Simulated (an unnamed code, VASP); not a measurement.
One calculation of Al3GaN4, two programs

Contents of POSCAR:

```
Al3GaN4
1.0
    4.4672558510      0.0000000000      0.0000000000
    0.0000000000      4.4672558510      0.0000000000
    0.0000000000      0.0000000000      4.4672558510
Al Ga N
3 1 4
Direct
    0.5000000000      0.5000000000      0.0000000000
    0.5000000000      0.0000000000      0.5000000000
    0.0000000000      0.5000000000      0.5000000000
    0.0000000000      0.0000000000      0.0000000000
    0.7444581597      0.7444581597      0.2555418403
    0.7444581597      0.2555418403      0.7444581597
    0.2555418403      0.7444581597      0.7444581597
    0.2555418403      0.2555418403      0.2555418403
```

Contents of INCAR.step1:

```
SYSTEM = Al3GaN4
  PREC = Accurate
  ENCUT = 520
  ISMEAR = 0
  SIGMA = 0.02
  LREAL = .False.
  LASPH = .True.
  NELM = 80
  NBANDS = 31
  GGA = PE
  ALGO = Normal
  EDIFF = 1E-4
  LWAVE = .True.
  LCHARG = .False.
```

File INCAR.step2:

```
SYSTEM = Al3GaN4
  PREC = Accurate
  ENCUT = 520
  EDIFF = 1E-7
  ISMEAR = 0
  SIGMA = 0.02
  LREAL = .False.
  LASPH = .True.
  NELM = 80
  ALGO = Normal
  ISIF = 2
  LWAVE = .False.
  LCHARG = .True.
  METAGGA = R2SCAN
  LMIXTAU = .True.
  LELF = .True.
  LVHAR = .True.
  NBANDS = 31
  ISTART = 1
```

The input KPOINTS:

```
Automatic mesh
0
Gamma
  6 6 6
  0 0 0
```

Input for the unnamed code:

```yaml
crystal:
  lattice:
    - [4.467255851, 0.0, 0.0]
    - [0.0, 4.467255851, 0.0]
    - [0.0, 0.0, 4.467255851]
  atoms:
    - { symbol: Al, position: [0.5, 0.5, 0.0] }
    - { symbol: Al, position: [0.5, 0.0, 0.5] }
    - { symbol: Al, position: [0.0, 0.5, 0.5] }
    - { symbol: Ga, position: [0.0, 0.0, 0.0] }
    - { symbol: "N", position: [0.7444581597, 0.7444581597, 0.2555418403] }
    - { symbol: "N", position: [0.7444581597, 0.2555418403, 0.7444581597] }
    - { symbol: "N", position: [0.2555418403, 0.7444581597, 0.7444581597] }
    - { symbol: "N", position: [0.2555418403, 0.2555418403, 0.2555418403] }
basis:
  ecutwfc: 500
kpoints:
  mp_grid: { grid: [6, 6, 6] }
  band_path: { path: [VBM, CBM], npoints: 2 }
hamiltonian:
  xc: r2scan
scf:
  occupations: { method: gaussian, width: 0.02 }
output:
  forces: true
  stress: true
  eigenvalues: true
checkpoint:
  read: start.run
  write: ck
  compress: false
  write_wavefunctions: false
  write_every: 100000
```

Alike in both runs: task single point; functional r2SCAN; k mesh 6 × 6 × 6; occupations gaussian, width 0.02 eV; no spin polarisation.

|  | VASP | unnamed code |
| --- | --- | --- |
| version | VASP 6.6.1 | unnamed code |
| potentials or method | VASP PAW PBE potentials, release 64 (Al, Ga_d, N) | scalar-relativistic, plane waves, PAW |
| plane-wave cutoff (eV) | 520 | 500 |
| valence electrons in the cell | 42 | 42 |

VASP gave:

| Quantity | Value |
| --- | --- |
| gap on the k mesh at the Fermi level (eV) | 3.73 |
| least direct gap on the mesh (eV) | 3.73 |
| pressure (GPa) | -8.5 |
| rms of the force components (eV/Å) | 0.027 |

Task: Estimate the unnamed code's values.

Result: gap on the k mesh at the Fermi level (eV): 3.71; least direct gap on the mesh (eV): 3.71; pressure (GPa): -8.5; rms of the force components (eV/Å): 0.001.

VASP's potentials were made for PBE, not for r2SCAN. Atom by atom the forces differ by 0.028 eV/Å (rms over components). With one functional, cell and mesh, what is left measures potentials, basis and numerics.

Cost of the runs:

- unnamed code: 15 s of wall time on 2 threads of an Intel Xeon Platinum 8488C (Sapphire Rapids), started by `dft run input.yaml --threads 2 --pin off --max-ram 5120MiB --backend cpu --events-out ev --progress --plain --runs-dir out`.

Each run was timed once on a host shared with other jobs, which can slow it. A run may also have computed things that aren't shown. The unnamed code was a development build.
